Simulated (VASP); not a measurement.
# HgTe (F-43m) in VASP: a series of runs

The runs below take HgTe through vibrations by perturbation theory, with PBE.

Everything below comes from runs of VASP 6.6.1. Logs are shortened: lines on timing, memory, paths and dates and some standing lists are left out, and cuts for length are marked.

## (1) The cell of the first run

It takes space group F-43m (No. 216, cubic). The conventional cell has a = 6.450 Å, b = 6.450 Å, c = 6.450 Å, α = 90.00°, β = 90.00°, γ = 90.00°. Within 3.7 Å of Hg (site symmetry -43m) lie 4 Te at 2.79 Å. Te (site symmetry -43m) has 4 Hg at 2.79 Å within 3.7 Å.

## (2) Vibrations by perturbation theory, PBE

File INCAR:

```
ALGO = Normal
EDIFF = 1E-8
ENCUT = 520
GGA = PE
IBRION = 8
ISIF = 2
ISMEAR = -1
LASPH = T
LCHARG = F
LREAL = F
LWAVE = F
NBANDS = 16
NELM = 100
NSW = 1
PREC = Accurate
SIGMA = 0.15
```

File KPOINTS:

```
k-points
0
Gamma
  12 12 12
```

File POSCAR:

```
HgTe
1.0
    0.0000000000      3.2251159609      3.2251159609
    3.2251159609      0.0000000000      3.2251159609
    3.2251159609      3.2251159609      0.0000000000
Hg Te
1 1
Direct
    0.0000000000      0.0000000000      0.0000000000
    0.7500000000      0.7500000000      0.7500000000
```

Potentials or basis: VASP PAW PBE potentials, release 64 (Hg, Te).

Launch:

```
$ cat potpaw_PBE.64/Hg/POTCAR potpaw_PBE.64/Te/POTCAR > POTCAR
$ mpirun -np 1 vasp_std > vasp.out
```

OUTCAR:

```text
EDIFF = 1E-8
   ENCUT = 520
   GGA = PE
   IBRION = 8
   ISIF = 2
   ISMEAR = -1
   LASPH = T
   LREAL = F
   NELM = 100
   NSW = 1
   PREC = Accurate

 ion  position               nearest neighbor table
   1  0.000  0.000  0.000-   2 2.79   2 2.79   2 2.79   2 2.79
   2  0.750  0.750  0.750-   1 2.79   1 2.79   1 2.79   1 2.79

  LATTYP: Found a face centered cubic cell.
 ALAT       =     6.4502319218

  Lattice vectors:

 A1 = (   0.0000000000,   3.2251159609,   3.2251159609)
 A2 = (   3.2251159609,   0.0000000000,   3.2251159609)
 A3 = (   3.2251159609,   3.2251159609,   0.0000000000)

Analysis of symmetry for initial positions (statically):
=====================================================================
 Subroutine PRICEL returns:
 Original cell was already a primitive cell.

 Routine SETGRP: Setting up the symmetry group for a
 face centered cubic supercell.

 Subroutine GETGRP returns: Found 24 space group operations
 (whereof 24 operations were pure point group operations)
 out of a pool of 48 trial point group operations.

The static configuration has the point symmetry T_d .

Analysis of symmetry for dynamics (positions and initial velocities):
=====================================================================
 Subroutine PRICEL returns:
 Original cell was already a primitive cell.

 Routine SETGRP: Setting up the symmetry group for a
 face centered cubic supercell.

 Subroutine GETGRP returns: Found 24 space group operations
 (whereof 24 operations were pure point group operations)
 out of a pool of 48 trial point group operations.

The dynamic configuration has the point symmetry T_d .

 Subroutine INISYM returns: Found 24 space group operations
 (whereof 24 operations are pure point group operations),
 and found     1 'primitive' translations

----------------------------------------------------------------------------------------

                                     Primitive cell

  volume of cell :      67.0913
[... 613 lines left out ...]

 VOLUME and BASIS-vectors are now :
 -----------------------------------------------------------------------------
  energy-cutoff  :      520.00
  volume of cell :       67.09
      direct lattice vectors                 reciprocal lattice vectors
     0.000000000  3.225115961  3.225115961    -0.155033185  0.155033185  0.155033185
     3.225115961  0.000000000  3.225115961     0.155033185 -0.155033185  0.155033185
     3.225115961  3.225115961  0.000000000     0.155033185  0.155033185 -0.155033185

 POSITION                                       TOTAL-FORCE (eV/Angst)
 -----------------------------------------------------------------------------------
      0.00000      0.00000      0.00000        -0.000000     -0.000000     -0.000000
      4.83767      4.83767      4.83767         0.000000      0.000000      0.000000
 -----------------------------------------------------------------------------------
    total drift:                                0.000000      0.000000      0.000000

  FREE ENERGIE OF THE ION-ELECTRON SYSTEM (eV)
  ---------------------------------------------------
  free  energy   TOTEN  =        -3.5770137233 eV

  energy  without entropy=       -3.5704138536  energy(sigma->0) =       -3.57371379

[... ionic steps 2 to 3 ...]

--------------------------------------- Ionic step        4  -------------------------------------------

------------------------ aborting loop because EDIFF is reached ----------------------------------------

[... ionic steps 5 to 6 ...]

--------------------------------------- Ionic step        7  -------------------------------------------

 Free energy of the ion-electron system (eV)
  ---------------------------------------------------
  ---------------------------------------------------
  free energy    TOTEN  =        -0.04793572 eV

  energy without entropy =       -0.04793572

------------------------ aborting loop because EDIFF is reached ----------------------------------------

 INTERNAL STRAIN TENSOR  FOR ION    2  DIRECTION 1   (eV/Angst):
 -----------------------------------------------------------------------------
     0.00084  0.00000  0.00000
     0.00000  0.00322  6.47440
     0.00000  6.47440  0.00322

 INTERNAL STRAIN TENSOR FOR ION    2 for displacements in x,y,z  (eV/Angst):
          X           Y           Z          XY          YZ          ZX
  --------------------------------------------------------------------------------
  x     0.00000     0.00000     0.00000     0.00000     6.47440     0.00000
  y     0.00000     0.00000     0.00000     0.00000     0.00000     6.47440
  z     0.00000     0.00000     0.00000     6.47440     0.00000     0.00000

 SECOND DERIVATIVES (NOT SYMMETRIZED)
 ------------------------------------
               1X          1Y          1Z          2X          2Y          2Z
  1X    -4.178916    0.000000    0.000000    4.178916    0.000000    0.000000
  1Y     0.000000   -4.178916    0.000000    0.000000    4.178916    0.000000
  1Z     0.000000    0.000000   -4.178916    0.000000    0.000000    4.178916
  2X     4.176415    0.000000    0.000000   -4.176415    0.000000    0.000000
  2Y     0.000000    4.176415    0.000000    0.000000   -4.176415    0.000000
  2Z     0.000000    0.000000    4.176415    0.000000    0.000000   -4.176415

 Eigenvectors and eigenvalues of the dynamical matrix
 ----------------------------------------------------

   1 f  =    3.618144 THz    22.733467 2PiTHz  120.688281 cm-1    14.963433 meV
             X         Y         Z           dx          dy          dz
      0.000000  0.000000  0.000000    -0.623652    0.000000   -0.000000
      4.837674  4.837674  4.837674     0.781702   -0.000000    0.000000
[... 21 lines left out ...]
   6 f/i=    0.000528 THz     0.003318 2PiTHz    0.017615 cm-1     0.002184 meV
             X         Y         Z           dx          dy          dz
      0.000000  0.000000  0.000000     0.313558   -0.639878    0.321397
      4.837674  4.837674  4.837674     0.250160   -0.510503    0.256414

--------------------------------------------------------------------------------------------------------

 ELASTIC MODULI CONTR FROM IONIC RELAXATION (kBar)
 Direction    XX          YY          ZZ          XY          YZ          ZX
 --------------------------------------------------------------------------------
 XX          -0.0000      0.0000      0.0000      0.0000     -0.0000      0.0000
 YY           0.0000     -0.0000      0.0000      0.0000      0.0000      0.0000
 ZZ           0.0000      0.0000     -0.0000     -0.0000      0.0000      0.0000
 XY           0.0000      0.0000     -0.0000   -251.1202      0.0000      0.0000
 YZ          -0.0000      0.0000      0.0000      0.0000   -251.1202      0.0000
 ZX           0.0000      0.0000      0.0000      0.0000      0.0000   -251.1202
 --------------------------------------------------------------------------------
```

Wall time 15 min (1 thread of Intel Xeon Platinum 8259CL at 2.50GHz (Skylake/Cascade Lake), shared host); peak memory 0.74 GiB.

What came out:

| Property | Result |
| --- | --- |
| Highest phonon frequency at Γ, LO-TO splitting left out | 121 cm⁻¹ |

Phonon frequencies in cm⁻¹ (negative: imaginary):
```
              q point        frequencies
(0.000, 0.000, 0.000)  0 0 0 121 121 121
```

Caveat: the cell stands under pressure or tension, which shifts response properties; spin-orbit coupling is left out, which moves the levels of the heavy elements.

## (3) Vibrations by perturbation theory, PBE

This run uses another cell than the first one, of 29.00 Å³/atom.

File INCAR:

```
SYSTEM = HgTe
PREC     = Accurate       ! precision mode
ENCUT    = 520            ! plane-wave cutoff, eV
EDIFF    = 1E-8           ! SCF threshold, eV
ISMEAR   = -1             ! smearing method
SIGMA    = 0.15           ! smearing width, eV
LREAL    = .False.        ! projectors in reciprocal space
LASPH    = .True.         ! aspherical terms in the spheres
NELM     = 100            ! most SCF steps
ALGO     = Normal         ! electronic algorithm
ISIF     = 2              ! what is computed and relaxed
LWAVE    = .False.        ! write WAVECAR
LCHARG   = .False.        ! write CHGCAR
GGA      = PE             ! functional
IBRION   = 8              ! ionic algorithm
NSW      = 1              ! ionic steps
```

File KPOINTS:

```
regular mesh
0
Gamma
  12 12 12
  0 0 0
```

File POSCAR:

```
HgTe
1.0
    0.0000000000      3.0722261763      3.0722261763
    3.0722261763      0.0000000000      3.0722261763
    3.0722261763      3.0722261763      0.0000000000
Hg Te
1 1
Direct
    0.0000000000      0.0000000000      0.0000000000
    0.7500000000      0.7500000000      0.7500000000
```

Potentials or basis: VASP PAW PBE potentials, release 64 (Hg, Te).

Launch:

```
$ cat potpaw_PBE.64/Hg/POTCAR potpaw_PBE.64/Te/POTCAR > POTCAR
$ mpirun -np 1 vasp_std > vasp.out
```

OUTCAR:

```text
SYSTEM = HgTe
   PREC = Accurate
   ENCUT = 520
   EDIFF = 1E-8
   ISMEAR = -1
   LREAL = .False.
   LASPH = .True.
   NELM = 100
   ISIF = 2
   GGA = PE
   IBRION = 8
   NSW = 1

 ion  position               nearest neighbor table
   1  0.000  0.000  0.000-   2 2.66   2 2.66   2 2.66   2 2.66
   2  0.750  0.750  0.750-   1 2.66   1 2.66   1 2.66   1 2.66

  LATTYP: Found a face centered cubic cell.
 ALAT       =     6.1444523526

  Lattice vectors:

 A1 = (   0.0000000000,   3.0722261763,   3.0722261763)
 A2 = (   3.0722261763,   0.0000000000,   3.0722261763)
 A3 = (   3.0722261763,   3.0722261763,   0.0000000000)

Analysis of symmetry for initial positions (statically):
=====================================================================
 Subroutine PRICEL returns:
 Original cell was already a primitive cell.

 Routine SETGRP: Setting up the symmetry group for a
 face centered cubic supercell.

 Subroutine GETGRP returns: Found 24 space group operations
 (whereof 24 operations were pure point group operations)
 out of a pool of 48 trial point group operations.

The static configuration has the point symmetry T_d .

Analysis of symmetry for dynamics (positions and initial velocities):
=====================================================================
 Subroutine PRICEL returns:
 Original cell was already a primitive cell.

 Routine SETGRP: Setting up the symmetry group for a
 face centered cubic supercell.

 Subroutine GETGRP returns: Found 24 space group operations
 (whereof 24 operations were pure point group operations)
 out of a pool of 48 trial point group operations.

The dynamic configuration has the point symmetry T_d .

 Subroutine INISYM returns: Found 24 space group operations
 (whereof 24 operations are pure point group operations),
 and found     1 'primitive' translations

----------------------------------------------------------------------------------------

                                     Primitive cell

  volume of cell :      57.9949

  direct lattice vectors                    reciprocal lattice vectors
     0.000000000  3.072226176  3.072226176    -0.162748434  0.162748434  0.162748434
     3.072226176  0.000000000  3.072226176     0.162748434 -0.162748434  0.162748434
     3.072226176  3.072226176  0.000000000     0.162748434  0.162748434 -0.162748434

  length of vectors
     4.344783925  4.344783925  4.344783925     0.281888557  0.281888557  0.281888557

  position of ions in fractional coordinates (direct lattice)
     0.000000000  0.000000000  0.000000000
     0.750000000  0.750000000  0.750000000

  ion indices of the primitive-cell ions
   primitive index   ion index
[... 130 lines left out ...]
 k-point     1 :       0.0000    0.0000    0.0000
  band No.  band energies     occupation
      1      -8.3605      2.00000
      2      -3.5098      2.00000
      3      -3.5098      2.00000
      4      -3.5098      2.00000
      5      -2.7758      2.00000
      6      -2.7758      2.00000
      7       4.5549      1.96627
      8       4.8824      1.73563
      9       4.8824      1.73563
     10       4.8824      1.73563
     11       8.7787      0.00000
     12       8.7787      0.00000
     13       8.7787      0.00000
[... 354 lines left out ...]
  band No.  band energies     occupation
      1      -7.5045      2.00000
      2      -3.3216      2.00000
      3      -3.2763      2.00000
      4      -2.8154      2.00000
      5      -2.7625      2.00000
      6      -2.3925      2.00000
      7      -1.4359      2.00000
      8       2.1190      2.00000
      9       3.2295      2.00000
     10       6.8190      0.00003
     11       9.1768      0.00000
     12      10.3804      0.00000
     13      11.9823      0.00000

 [... further k-points ...]
[... 5 lines left out ...]
  --------------------------------------------------------------------------------------
  -------------------------------------------------------------------------------------
  Total        5.4949204      5.4949204      5.4949204     -0.0000000     -0.0000000      0.0000000
  in kB      151.8037287    151.8037287    151.8037287     -0.0000000     -0.0000000      0.0000000
  external PRESSURE =     151.8037287 kB  Pullay stress =       0.0000000 kB

 VOLUME and BASIS-vectors are now :
 -----------------------------------------------------------------------------
  energy-cutoff  :      520.00
  volume of cell :       57.99
      direct lattice vectors                 reciprocal lattice vectors
     0.000000000  3.072226176  3.072226176    -0.162748434  0.162748434  0.162748434
     3.072226176  0.000000000  3.072226176     0.162748434 -0.162748434  0.162748434
     3.072226176  3.072226176  0.000000000     0.162748434  0.162748434 -0.162748434

 POSITION                                       TOTAL-FORCE (eV/Angst)
 -----------------------------------------------------------------------------------
      0.00000      0.00000      0.00000        -0.000000     -0.000000     -0.000000
      4.60834      4.60834      4.60834         0.000000      0.000000      0.000000
 -----------------------------------------------------------------------------------
    total drift:                                0.000000      0.000000      0.000000

  FREE ENERGIE OF THE ION-ELECTRON SYSTEM (eV)
  ---------------------------------------------------
  free  energy   TOTEN  =        -3.0688743090 eV

  energy  without entropy=       -3.0649303459  energy(sigma->0) =       -3.06690233

[... ionic steps 2 to 3 ...]

--------------------------------------- Ionic step        4  -------------------------------------------

------------------------ aborting loop because EDIFF is reached ----------------------------------------

[... ionic steps 5 to 6 ...]

--------------------------------------- Ionic step        7  -------------------------------------------

 Free energy of the ion-electron system (eV)
  ---------------------------------------------------
  ---------------------------------------------------
  free energy    TOTEN  =        -0.04719841 eV

  energy without entropy =       -0.04719841

------------------------ aborting loop because EDIFF is reached ----------------------------------------

 INTERNAL STRAIN TENSOR  FOR ION    2  DIRECTION 1   (eV/Angst):
 -----------------------------------------------------------------------------
    -0.00377  0.00000  0.00000
     0.00000  0.00653 13.54018
     0.00000 13.54018  0.00653

 INTERNAL STRAIN TENSOR FOR ION    2 for displacements in x,y,z  (eV/Angst):
          X           Y           Z          XY          YZ          ZX
  --------------------------------------------------------------------------------
  x    -0.00000    -0.00000    -0.00000     0.00000    13.54018     0.00000
  y    -0.00000    -0.00000    -0.00000     0.00000     0.00000    13.54018
  z    -0.00000    -0.00000    -0.00000    13.54018     0.00000     0.00000

 SECOND DERIVATIVES (NOT SYMMETRIZED)
 ------------------------------------
               1X          1Y          1Z          2X          2Y          2Z
  1X    -7.466287    0.000000    0.000000    7.466287    0.000000    0.000000
  1Y     0.000000   -7.466287    0.000000    0.000000    7.466287    0.000000
  1Z     0.000000    0.000000   -7.466287    0.000000    0.000000    7.466287
  2X     7.463817    0.000000    0.000000   -7.463817    0.000000    0.000000
  2Y     0.000000    7.463817    0.000000    0.000000   -7.463817    0.000000
  2Z     0.000000    0.000000    7.463817    0.000000    0.000000   -7.463817

 Eigenvectors and eigenvalues of the dynamical matrix
 ----------------------------------------------------

   1 f  =    4.836619 THz    30.389371 2PiTHz  161.332232 cm-1    20.002638 meV
             X         Y         Z           dx          dy          dz
      0.000000  0.000000  0.000000    -0.623601    0.000000    0.000000
      4.608339  4.608339  4.608339     0.781743    0.000000    0.000000
[... 21 lines left out ...]
   6 f/i=    0.000390 THz     0.002451 2PiTHz    0.013015 cm-1     0.001614 meV
             X         Y         Z           dx          dy          dz
      0.000000  0.000000  0.000000     0.061637    0.579684    0.520855
      4.608339  4.608339  4.608339     0.049168    0.462417    0.415489

--------------------------------------------------------------------------------------------------------

 ELASTIC MODULI CONTR FROM IONIC RELAXATION (kBar)
 Direction    XX          YY          ZZ          XY          YZ          ZX
 --------------------------------------------------------------------------------
 XX          -0.0000     -0.0000     -0.0000      0.0000     -0.0000      0.0000
 YY          -0.0000     -0.0000     -0.0000      0.0000      0.0000      0.0000
 ZZ          -0.0000     -0.0000     -0.0000      0.0000      0.0000      0.0000
 XY           0.0000      0.0000      0.0000   -696.9646      0.0000      0.0000
 YZ          -0.0000      0.0000      0.0000      0.0000   -696.9646     -0.0000
 ZX           0.0000      0.0000      0.0000      0.0000     -0.0000   -696.9646
 --------------------------------------------------------------------------------
```

Wall time 11 min (1 thread of Oxide Virtual Turin-like, shared host); peak memory 0.56 GiB.

Results:

```
Highest phonon frequency at Γ, LO-TO splitting left out : 161 cm⁻¹
```

Phonon frequencies in cm⁻¹ (negative: imaginary):
| q point | frequencies |
| --- | --- |
| (0.000, 0.000, 0.000) | 0 0 0 161 161 161 |

Caveat: the cell stands under pressure or tension, which shifts response properties; spin-orbit coupling is left out, which moves the levels of the heavy elements.

(Continued in part 2 of 3.)
